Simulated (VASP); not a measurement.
Here is a VASP 6.6.1 calculation.

Contents of INCAR:

```
SYSTEM = MnS
PREC     = Accurate       ! precision mode
ENCUT    = 600            ! plane-wave cutoff, eV
EDIFF    = 1E-6           ! SCF threshold, eV
ISMEAR   = -1             ! smearing method
SIGMA    = 0.05           ! smearing width, eV
LREAL    = .False.        ! projectors in reciprocal space
LASPH    = .True.         ! aspherical terms in the spheres
NELM     = 150            ! most SCF steps
ALGO     = Normal         ! electronic algorithm
ISIF     = 3              ! what is computed and relaxed
LWAVE    = .False.        ! write WAVECAR
LCHARG   = .False.        ! write CHGCAR
ISPIN    = 2              ! spin polarisation
MAGMOM   = 4 0            ! initial moments
LORBIT   = 11             ! projections on sites
LMAXMIX  = 4              ! l up to which the mixer works
GGA      = PS             ! functional
IVDW     = 12             ! dispersion correction
IBRION   = 2              ! ionic algorithm
NSW      = 60             ! ionic steps
EDIFFG   = -0.01          ! ionic threshold
```

KPOINTS

```
regular mesh
0
Gamma
  9 9 9
  0 0 0
```

POSCAR

```
MnS
1.0
    0.0000000000      2.6045000000      2.6045000000
    2.6045000000      0.0000000000      2.6045000000
    2.6045000000      2.6045000000      0.0000000000
Mn S
1 1
Direct
    0.0000000000      0.0000000000      0.0000000000
    0.5000000000      0.5000000000      0.5000000000
```

Potentials or basis: VASP PAW PBE potentials, release 64 (Mn_pv, S).

Launch:

```console
$ cat potpaw_PBE.64/Mn_pv/POTCAR potpaw_PBE.64/S/POTCAR > POTCAR
$ mpirun -np 1 vasp_std > vasp.out
```

(1) What does it give for the site moments?

(2) Predict the relaxed volume.

## Answers

(1) Mn +3.65; S +0.05 μB.

(2) 14.40 Å³/atom.

Caveat: the volume moved by over 15 % at a fixed basis, so the end points are rough; the PAW data sets were made with another functional, which shifts forces and pressure a little; a cell with one magnetic atom can't hold antiferromagnetic order, which such compounds often take.

Run time: the PBEsol+D3(BJ) cell relaxation behind this (2 atoms in its input) took 63 s of wall time on one MPI rank of AMD EPYC 9R45 (Zen 5). The host was shared with other jobs, which can slow a run.
